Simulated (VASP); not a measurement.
# Si6As (P-6m2) in VASP: relaxation of cell and atoms with PBE

Aim: the relaxation of cell and atoms of Si6As with PBE.

Everything below comes from runs of VASP 6.6.1. Logs are shortened: lines on timing, memory, paths and dates and some standing lists are left out, and cuts for length are marked.

### 1 The cell of the first run

The structure is hexagonal, space group P-6m2 (No. 187). The conventional cell has a = 5.029 Å, b = 5.029 Å, c = 5.068 Å, α = 90.00°, β = 90.00°, γ = 120.00°. Within 2.2 Å of Si (site symmetry m) lie 3 Si at 1.66 to 1.70 Å. Within 4.0 Å of As (site symmetry -6m2) lie 12 Si at 3.04 Å.

The cell was generated, and may not be a known phase.

### 2 Relaxation of cell and atoms, PBE

Contents of INCAR:

```
SYSTEM = Si6As
ALGO = Normal
EDIFF = 1E-7
EDIFFG = -0.08
ENCUT = 500
GGA = PE
GGA_COMPAT = .False.
IBRION = 2
ISIF = 3
ISMEAR = 0
LASPH = .True.
LCHARG = .False.
LREAL = .False.
LWAVE = .False.
NELM = 120
NELMIN = 4
NSW = 36
PREC = Accurate
SIGMA = 0.2
```

Contents of KPOINTS:

```
k-points
0
Gamma
  4 4 3
  0 0 0
```

Contents of POSCAR:

```
Si6As
1.0
    5.0285697200      0.0000000000      0.0000000000
   -2.5142848600      4.3548691300      0.0000000000
    0.0000000000      0.0000000000      5.0680028800
Si As
6 1
Direct
    0.3325594500      0.3351556200      0.0000000000
    0.6648443800      0.9974038300      0.0000000000
    0.0025961700      0.6674405500      0.0000000000
    0.6648443800      0.6674405500      0.0000000000
    0.0025961700      0.3351556200      0.0000000000
    0.3325594500      0.9974038300      0.0000000000
    0.6666666700      0.3333333300      0.5000000000
```

Potentials or basis: VASP PAW PBE potentials, release 64 (Si, As).

Started as:

```sh
cat potpaw_PBE.64/Si/POTCAR potpaw_PBE.64/As/POTCAR > POTCAR
mpirun -np 1 vasp_std > vasp.out
```

OUTCAR:

```text
SYSTEM = Si6As
   EDIFF = 1E-7
   EDIFFG = -0.08
   ENCUT = 500
   GGA = PE
   IBRION = 2
   ISIF = 3
   ISMEAR = 0
   LASPH = .True.
   LREAL = .False.
   NELM = 120
   NELMIN = 4
   NSW = 36
   PREC = Accurate

 ion  position               nearest neighbor table
   1  0.333  0.335  0.000-   5 1.66   4 1.67   6 1.70   3 2.88   2 2.88   2 2.91   3 2.91   3 2.92
                             2 2.92
   2  0.665  0.997  0.000-   4 1.66   6 1.67   5 1.70   3 2.88   1 2.88   3 2.91   1 2.91   1 2.92
                             3 2.92
   3  0.003  0.667  0.000-   6 1.66   5 1.67   4 1.70   2 2.88   1 2.88   2 2.91   1 2.91   1 2.92
                             2 2.92
   4  0.665  0.667  0.000-   2 1.66   1 1.67   3 1.70   6 2.88   5 2.88   6 2.91   5 2.91   5 2.92
                             6 2.92
   5  0.003  0.335  0.000-   1 1.66   3 1.67   2 1.70   4 2.88   6 2.88   6 2.91   4 2.91   4 2.92
                             6 2.92
   6  0.333  0.997  0.000-   3 1.66   2 1.67   1 1.70   4 2.88   5 2.88   4 2.91   5 2.91   5 2.92
                             4 2.92
   7  0.667  0.333  0.500-

  LATTYP: Found a hexagonal cell.
 ALAT       =     5.0285697200
 C/A-ratio  =     1.0078418243

  Lattice vectors:

 A1 = (   5.0285697200,   0.0000000000,   0.0000000000)
 A2 = (  -2.5142848600,   4.3548691300,   0.0000000000)
 A3 = (   0.0000000000,   0.0000000000,   5.0680028800)

Analysis of symmetry for initial positions (statically):
=====================================================================
 Subroutine PRICEL returns:
 Original cell was already a primitive cell.

 Routine SETGRP: Setting up the symmetry group for a
 hexagonal supercell.

 Subroutine GETGRP returns: Found 12 space group operations
 (whereof 12 operations were pure point group operations)
 out of a pool of 24 trial point group operations.

The static configuration has the point symmetry D_3h.

Analysis of symmetry for dynamics (positions and initial velocities):
=====================================================================
 Subroutine PRICEL returns:
 Original cell was already a primitive cell.

 Routine SETGRP: Setting up the symmetry group for a
 hexagonal supercell.

 Subroutine GETGRP returns: Found 12 space group operations
 (whereof 12 operations were pure point group operations)
 out of a pool of 24 trial point group operations.

The dynamic configuration has the point symmetry D_3h.

 Subroutine INISYM returns: Found 12 space group operations
 (whereof 12 operations are pure point group operations),
 and found     1 'primitive' translations

----------------------------------------------------------------------------------------

                                     Primitive cell

  volume of cell :     110.9830

  direct lattice vectors                    reciprocal lattice vectors
     5.028569720  0.000000000  0.000000000     0.198863704  0.114814013  0.000000000
    -2.514284860  4.354869130  0.000000000     0.000000000  0.229628026  0.000000000
     0.000000000  0.000000000  5.068002880     0.000000000  0.000000000  0.197316384

  length of vectors
     5.028569720  5.028569727  5.068002880     0.229628026  0.229628026  0.197316384

  position of ions in fractional coordinates (direct lattice)
     0.332559450  0.335155620  0.000000000
     0.664844380  0.997403830  0.000000000
     0.002596170  0.667440550  0.000000000
     0.664844380  0.667440550  0.000000000
     0.002596170  0.335155620  0.000000000
     0.332559450  0.997403830  0.000000000
     0.666666670  0.333333330  0.500000000

  ion indices of the primitive-cell ions
   primitive index   ion index
                 1           1
                 2           2
                 3           3
                 4           4
                 5           5
                 6           6
                 7           7

----------------------------------------------------------------------------------------

 KPOINTS: k-points

Automatic generation of k-mesh.
 Grid dimensions read from file:
 generate k-points for:    4    4    3

 Generating k-lattice:

  Cartesian coordinates                     Fractional coordinates (reciprocal lattice)
     0.049715926  0.028703503  0.000000000     0.250000000  0.000000000  0.000000000
     0.000000000  0.057407006  0.000000000     0.000000000  0.250000000  0.000000000
     0.000000000  0.000000000  0.065772128     0.000000000  0.000000000  0.333333333

  Length of vectors
     0.057407006  0.057407006  0.065772128

  Shift w.r.t. Gamma in fractional coordinates (k-lattice)
     0.000000000  0.000000000  0.000000000

 Subroutine IBZKPT returns following result:
 ===========================================

 Found      8 irreducible k-points:

 Following reciprocal coordinates:
            Coordinates               Weight
  0.000000  0.000000  0.000000      1.000000
  0.250000 -0.000000  0.000000      6.000000
  0.500000 -0.000000  0.000000      3.000000
  0.250000  0.250000  0.000000      6.000000
  0.000000  0.000000  0.333333      2.000000
  0.250000 -0.000000  0.333333     12.000000
  0.500000 -0.000000  0.333333      6.000000
  0.250000  0.250000  0.333333     12.000000
   k-points           NKPTS =      8   k-points in BZ     NKDIM =      8   number of bands    NBANDS=     18
   number of dos      NEDOS =    301   number of ions     NIONS =      7
   total plane-waves  NPLWV =  64000
   dimension x,y,z NGX =    40 NGY =   40 NGZ =   40
   dimension x,y,z NGXF=    80 NGYF=   80 NGZF=   80
   ions per type =               6   1
   NGX,Y,Z   is equivalent  to a cutoff of  13.22, 13.22, 13.12 a.u.
   NGXF,Y,Z  is equivalent  to a cutoff of  26.45, 26.45, 26.24 a.u.
 SYSTEM =  Si6As
   PREC   = accura    normal or accurate (medium, high low for compatibility)
   ISTART =      0    job   : 0-new  1-cont  2-samecut
   ICHARG =      2    charge: 1-file 2-atom 10-const
   ISPIN  =      1    spin polarized calculation?
   LNONCOLLINEAR =      F non collinear calculations
   LSORBIT =      F    spin-orbit coupling
   LASPH  =      T    aspherical Exc in radial PAW
   ENCUT  =  500.0 eV  36.75 Ry    6.06 a.u.   9.17  9.17  9.24*2*pi/ulx,y,z
   NELM   =    120;   NELMIN=  4; NELMDL= -5     # of ELM steps
   EDIFF  = 0.1E-06   stopping-criterion for ELM
   LREAL  =      F    real-space projection
   EDIFFG = -.8E-01   stopping-criterion for IOM
   NSW    =     36    number of steps for IOM
   IBRION =      2    ionic relax: 0-MD 1-quasi-New 2-CG
   NFREE  =      1    steps in history (QN), initial steepest desc. (CG)
   ISIF   =      3    stress and relaxation
   ISYM   =      2    0-nonsym 1-usesym 2-fastsym
   POTIM  = 0.5000    time-step for ionic-motion
   TEBEG  =    0.0;   TEEND  =   0.0 temperature during run
   PSTRESS=    0.0 pullay stress
   NELECT =      29.0000    total number of electrons
   NUPDOWN=      -1.0000    fix difference up-down
   EMIN   =  10.00;   EMAX   =-10.00  energy-range for DOS
   EFERMI =   0.00;   METHOD = LEGACY
   ISMEAR =     0;   SIGMA  =   0.20  broadening in eV -4-tet -1-fermi 0-gaus
   EFERMI_NEDOS =   21; number of points for ismear=-14 and -15
   IALGO  =     38    algorithm
   IMIX   =      4    mixing-type and parameters
     AMIX     =   0.40;   BMIX     =  1.00
     AMIX_MAG =   1.60;   BMIX_MAG =  1.00
  volume/ion in A,a.u.               =      15.85       106.99
  Fermi-wavevector in a.u.,A,eV,Ry     =   1.046619  1.977823 14.903981  1.095412
  Thomas-Fermi vector in A             =   2.181465
   LORBIT       =      0    0 simple, 1 ext, 2 COOP (PROOUT), +10 PAW based schemes
   GGA     = PE    functional components
   LHFCALC =     F    Hartree Fock is set to
   AEXX    =    0.0000 exact exchange contribution
   IVDW    =     0    specifies the selected vdW correction
   LEPSILON=     F    determine dielectric tensor
   LRPA    =     F    only Hartree local field effects (RPA)
 conjugate gradient relaxation of ions
 non-spin polarized calculation
 Gauss-broadening in eV      SIGMA  =   0.20
  energy-cutoff  :      500.00
  volume of cell :      110.98
 maximum number of plane-waves:      2826
 NGX is ok and might be reduce to    40

--------------------------------------- Ionic step        1  -------------------------------------------

 number of electron      29.0000001 magnetization

 Free energy of the ion-electron system (eV)
  ---------------------------------------------------
  ext. energy  EPLUGINS =         0.00000000
  ---------------------------------------------------
  free energy    TOTEN  =        13.45765468 eV

  energy without entropy =       13.51908005  energy(sigma->0) =       13.48836737

------------------------ aborting loop because EDIFF is reached ----------------------------------------

  FORCE on cell =-STRESS in cart. coord.  units (eV):
  Direction    XX          YY          ZZ          XY          YZ          ZX
  --------------------------------------------------------------------------------------
  -------------------------------------------------------------------------------------
  Total      187.6640232    187.6640239     -3.7376228      0.0000000      0.0000000     -0.0000000
  in kB     2709.1632007   2709.1632104    -53.9572257      0.0000000      0.0000000     -0.0000000
  external PRESSURE =    1788.1230618 kB  Pullay stress =       0.0000000 kB
[... 104 lines left out ...]
  FREE ENERGIE OF THE ION-ELECTRON SYSTEM (eV)
  ---------------------------------------------------
  free  energy   TOTEN  =       -15.8343874760 eV

  energy  without entropy=      -15.6617760864  energy(sigma->0) =      -15.74808178

 E-fermi :  -1.3314     XC(G=0):  -5.4698

 val. band max:       -1.3533943057   @ k =   0.2500  -0.0000   0.3333
 cond. band min:      -1.3227907954   @ k =   0.2500   0.2500   0.3333
 fundamental gap:      0.0306035104
 Fermi energy:        -1.3314002479

 k-point     1 :       0.0000    0.0000    0.0000
  band No.  band energies     occupation
      1     -10.8464      2.00000
      2      -8.5367      2.00000
      3      -8.1172      2.00000
      4      -8.1172      2.00000
      5      -7.2287      2.00000
      6      -7.2287      2.00000
[... 145 lines left out ...]
      5      -7.0128      2.00000
      6      -6.8401      2.00000
[... 10 lines left out ...]
     17      -0.7523      0.00004
     18      -0.5844      0.00000

 E-fermi :   4.0469     XC(G=0):  -8.5943

 val. band max:        4.0011119016   @ k =   0.2500  -0.0000   0.3333
 cond. band min:       4.1951161487   @ k =   0.2500  -0.0000   0.3333
 fundamental gap:      0.1940042471
 Fermi energy:         4.0469042526

 k-point     1 :       0.0000    0.0000    0.0000
  band No.  band energies     occupation
      1      -8.3476      2.00000
      2      -5.2454      2.00000
      3      -4.6219      2.00000
      4      -4.6219      2.00000
      5      -4.1254      2.00000
      6      -4.1254      2.00000
[... 145 lines left out ...]
      5      -2.5727      2.00000
      6      -2.5367      2.00000
[... 10 lines left out ...]
     17       5.1694      0.00000
     18       5.3223      0.00000

[... ionic steps 4 to 29 ...]

--------------------------------------- Ionic step       30  -------------------------------------------

 number of electron      28.9999999 magnetization

------------------------ aborting loop because EDIFF is reached ----------------------------------------
[... 77 lines left out ...]
--------------------------------------- Ionic step       32  -------------------------------------------

 number of electron      28.9999997 magnetization

 Free energy of the ion-electron system (eV)
  ---------------------------------------------------
  ext. energy  EPLUGINS =         0.00000000
  ---------------------------------------------------
  free energy    TOTEN  =       -33.20943617 eV

  energy without entropy =      -33.16799209  energy(sigma->0) =      -33.18871413

 E-fermi :   6.5248     XC(G=0):  -9.7093

 val. band max:        6.3065833963   @ k =   0.0000   0.0000   0.3333
 cond. band min:       6.5692624274   @ k =   0.5000  -0.0000   0.3333
 fundamental gap:      0.2626790311
 Fermi energy:         6.5248157376

 k-point     1 :       0.0000    0.0000    0.0000
  band No.  band energies     occupation
      1      -7.6674      2.00000
      2      -3.5504      2.00000
      3      -3.5504      2.00000
      4      -3.3779      2.00000
      5      -2.6469      2.00000
      6      -2.6469      2.00000
[... 191 lines left out ...]
  FREE ENERGIE OF THE ION-ELECTRON SYSTEM (eV)
  ---------------------------------------------------
  free  energy   TOTEN  =       -33.2094361663 eV

  energy  without entropy=      -33.1679920899  energy(sigma->0) =      -33.18871413

 reached required accuracy - stopping structural energy minimisation
```

It took 5.8 min on 1 thread of Intel Xeon 8481C, shared host; peak memory 0.25 GiB.

Results:

| Quantity | Value |
| --- | --- |
| Free energy | -33.2094 eV |
| Relaxed volume | 19.67 Å³/atom |
| Relaxed cell | a = 7.060 Å, b = 7.060 Å, c = 3.190 Å, α = 90.00°, β = 90.00°, γ = 120.00° |
| Space group after relaxing (to 0.1 Å) | P6/mmm (No. 191) |
| Energy gained by relaxing | 6666.7 meV/atom |
| Ionic steps | 32 |
| Pressure after relaxing | 0.1 GPa |
| Largest force after relaxing | 0.007 eV/Å |
| Band gap on the k mesh | zero (an odd number of electrons rules out a gap without spin polarisation) |

Forces in eV/Å, atoms in the order of the input:
```
Si  -0.005  0.005  0.000
Si  -0.002 -0.007  0.000
Si   0.007  0.002  0.000
Si  -0.007  0.002  0.000
Si   0.005  0.005  0.000
Si   0.002 -0.007  0.000
As   0.000  0.000  0.000
```

Step by step:
```tsv
step	energy change (eV)	largest force (eV/Å)	pressure (GPa)	volume (Å³)
1	0.0000	2.8754	178.81	110.98
2	-27.0771	1.5856	-4.62	568.67
3	-29.2920	1.5711	-5.22	509.53
4	-31.4636	1.4837	-5.83	458.13
5	-42.3120	1.0856	-6.95	255.96
6	-42.4129	5.7068	15.67	176.20
7	-43.7881	2.2990	-4.70	226.23
8	-44.1132	4.0430	2.49	198.03
9	-44.1924	3.2733	-1.61	209.43
10	-44.2099	3.4479	-0.78	206.73
11	-44.9154	1.1162	-4.51	206.68
12	-45.1003	0.1519	-4.11	206.73
13	-45.3150	0.5122	0.33	189.22
14	-45.3201	0.4421	-0.35	191.35
15	-45.4157	0.0823	-0.08	186.43
16	-45.4650	0.5568	0.36	180.87
17	-45.5416	0.4307	-0.32	178.85
18	-45.6597	0.1606	-1.85	173.66
19	-45.8570	0.3053	-3.33	162.03
20	-46.8242	0.9294	-0.64	133.45
21	-46.4531	0.6396	-3.96	147.10
22	-46.1121	0.4760	-3.42	156.84
23	-46.4428	0.6301	-4.03	149.08
24	-46.4511	0.6360	-4.02	148.31
25	-46.4791	0.6031	-3.54	145.12
26	-46.4791	0.6030	-3.54	145.12
27	-46.5301	0.5647	-2.95	143.74
28	-46.6321	0.4366	-0.85	139.64
29	-46.5563	0.2502	4.45	131.66
30	-46.6502	0.3584	0.65	137.19
31	-46.6602	0.2286	0.43	137.37
32	-46.6671	0.0073	0.08	137.68
```

Final structure:
```
Si As
1.0
     7.05975    0.00000    0.00000
    -3.52987    6.11392    0.00000
     0.00000    0.00000    3.18982
Si As
6 1
Direct
  0.33128 0.33329 0.00000
  0.66671 0.99799 0.00000
  0.00201 0.66872 0.00000
  0.66671 0.66872 0.00000
  0.00201 0.33329 0.00000
  0.33128 0.99799 0.00000
  0.66667 0.33333 0.50000
```

Caveat: the k points lie up to 0.66 Å⁻¹ apart in the final cell, too coarse for converged energies and pressures of a metal; the volume moved by over 15 % at a fixed basis, so the end points are rough; an odd number of electrons without spin polarisation forces a metal; a magnetic or distorted state may lie lower.

The gap in the log of VASP goes by the Fermi energy; the results here count the filled bands.